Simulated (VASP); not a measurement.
Input of a VASP 6.6.1 run:

The input INCAR:

```
PREC = Accurate ; ENCUT = 420
EDIFF = 1E-6 ; ISMEAR = 0
SIGMA = 0.02 ; LREAL = F
LASPH = T ; NELM = 120
ALGO = Normal ; ISIF = 2
LWAVE = F ; LCHARG = F
LDIPOL = T ; IDIPOL = 3
DIPOL = 0.5 0.5 0.500 ; GGA = PE
NBANDS = 11 ; GGA_COMPAT = F
NELMDL = -8
```

KPOINTS

```
Automatic mesh
0
Gamma
  12 12 1
```

POSCAR

```
BP
1.0
    3.0970000000      0.0000000000      0.0000000000
   -1.5485000000      2.6820806755      0.0000000000
    0.0000000000      0.0000000000     28.0000000000
B P
1 1
Direct
    0.3333333333      0.6666666667      0.5127500000
    0.6666666667      0.3333333333      0.4872500000
```

Potentials or basis: VASP PAW PBE potentials, release 64 (B, P).

Run with:

```sh
$ cat potpaw_PBE.64/B/POTCAR potpaw_PBE.64/P/POTCAR > POTCAR
$ mpirun -np 1 vasp_std > vasp.out
```

(1) Predict the largest force.

(2) What does it give for the band gap on the k mesh?

Results:

(1) 3.387 eV/Å.

(2) 0.45 eV (least direct gap 1.34 eV).

Caveat: semilocal functionals underestimate gaps, and a narrow one can read as zero.

Timing: the PBE single point behind this (2 atoms in its input) took 2.5 min of wall time on one MPI rank of Intel Xeon 8259CL. The host was shared with other jobs, which can slow a run.
